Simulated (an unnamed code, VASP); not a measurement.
# SnO2: VASP beside the unnamed code

INCAR

```
  PREC = Accurate
  ENCUT = 520
  EDIFF = 1E-6
  ISMEAR = 0
  SIGMA = 0.05
  LREAL = F
  LASPH = T
  NELM = 80
  ALGO = Normal
  ISIF = 2
  LWAVE = F
  LCHARG = F
  NBANDS = 35
```

KPOINTS

```
Automatic mesh
0
Gamma
  6 6 8
```

File POSCAR:

```
SnO2
1.0
    4.7201335122      0.0000000000      0.0000000000
    0.0000000000      4.7206343096      0.0000000000
    0.0000000000      0.0000000000      3.1888226875
Sn O
2 4
Direct
    0.4934944068      0.4924863052      0.5000000000
    0.0065189374     -0.0075252158      0.0000000000
    0.2416241765      0.3743785209      0.0000000000
    0.7897133960      0.1814146248      0.5000000000
    0.2583263175      0.8743359079      0.5000000000
    0.7102370980      0.6814572378      0.0000000000
```

Input for the unnamed code:

```yaml
crystal:
  lattice:
    - [4.7201335122, 0.0, 0.0]
    - [0.0, 4.7206343096, 0.0]
    - [0.0, 0.0, 3.1888226875]
  atoms:
    - { symbol: Sn, position: [0.4934944068, 0.4924863052, 0.5] }
    - { symbol: Sn, position: [0.0065189374, -0.0075252158, 0.0] }
    - { symbol: O, position: [0.2416241765, 0.3743785209, 0.0] }
    - { symbol: O, position: [0.789713396, 0.1814146248, 0.5] }
    - { symbol: O, position: [0.2583263175, 0.8743359079, 0.5] }
    - { symbol: O, position: [0.710237098, 0.6814572378, 0.0] }
basis:
  ecutwfc: 520.0
kpoints:
  mp_grid: { grid: [6, 6, 8] }
hamiltonian:
  xc: lda
  pseudopotentials: { kind: paw, paw: { folder: soft_1 } }
scf:
  occupations: { method: gaussian, width: 0.05 }
output:
  forces: true
  stress: true
  eigenvalues: true
```

Change from the starting cell: mode 4 frozen in at -0.269 Å and mode 7 at -0.174 Å (largest displacements).

Alike in both runs: task single point; functional LDA; k mesh 6 × 6 × 8; occupations gaussian, width 0.05 eV; no spin polarisation.

|  | VASP | unnamed code |
| --- | --- | --- |
| version | VASP 6.6.1 | unnamed code |
| potentials or method | VASP PAW LDA potentials, release 64 (Sn_d, O) | scalar-relativistic, plane waves, PAW |
| plane-wave cutoff (eV) | 520 | 520 |
| valence electrons in the cell | 52 | 52 |

```csv
,VASP,unnamed code,unnamed code less VASP
gap on the k mesh at the Fermi level (eV),1.38,1.36,-0.015
least direct gap on the mesh (eV),1.38,1.37,-0.015
pressure (GPa),-3.2,-4.4,-1.23
"traceless stress, the component that is largest in VASP (GPa)",0.62,0.29,-0.334
rms of the force components (eV/Å),0.387,0.394,+0.0069
```

The unnamed code warns that its potentials were made for another functional, while VASP's fit it. LDA's correlation is that of Perdew and Zunger in VASP and of Perdew and Wang (1992) in the unnamed code. Atom by atom the forces differ by 0.018 eV/Å (rms over components).

Cost of the runs:

|  | VASP | unnamed code |
| --- | --- | --- |
| wall time | not given | 13 s |
| run on | 1 core | 2 threads |
| processor | AMD EPYC 9R45 (Zen 5) | Intel Xeon Platinum 8375C (Ice Lake) |
| launch command | `mpirun -np 1 vasp_std > vasp.out` | `dft run input.yaml --threads 2 --pin off --max-ram 4096MiB --backend cpu --events-out ev --progress --plain --runs-dir out` |

Each time is that of a single run on a host shared with other jobs, which can slow it. A time includes anything else that the run computed. The unnamed code was a development build.
